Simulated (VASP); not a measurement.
Here is a VASP 6.6.1 calculation.

INCAR

```
ALGO     = Normal         # electronic algorithm
EDIFF    = 1E-6           # SCF threshold, eV
ENCUT    = 500            # plane-wave cutoff, eV
GGA_COMPAT= False        
ISIF     = 2              # what is computed and relaxed
ISMEAR   = 0              # smearing method
LASPH    = True           # aspherical terms in the spheres
LCHARG   = False          # write CHGCAR
LREAL    = False          # projectors in reciprocal space
LWAVE    = False          # write WAVECAR
NBANDS   = 10             # bands
NELM     = 120            # most SCF steps
PREC     = Accurate       # precision mode
SIGMA    = 0.1            # smearing width, eV
```

KPOINTS

```
k-points
0
Gamma
  12 12 12
```

Contents of POSCAR:

```
Na
1.0
   -2.0274693444      2.0274693444      2.0274693444
    2.0274693444     -2.0274693444      2.0274693444
    2.0274693444      2.0274693444     -2.0274693444
Na
1
Direct
    0.0000000000      0.0000000000      0.0000000000
```

Potentials or basis: VASP PAW LDA potentials, release 64 (Na_pv).

Run with:

```sh
$ cat potpaw_LDA.64/Na_pv/POTCAR > POTCAR
$ mpirun -np 1 vasp_std > vasp.out
```

What does it give for the band gap on the k mesh?

Zero (an odd number of electrons rules out a gap without spin polarisation).

Predict the pressure.

-0.1 GPa.

The LDA single point behind this took 14 s (wall time) on one MPI rank of Intel Xeon (Emerald Rapids). The host was shared with other jobs.
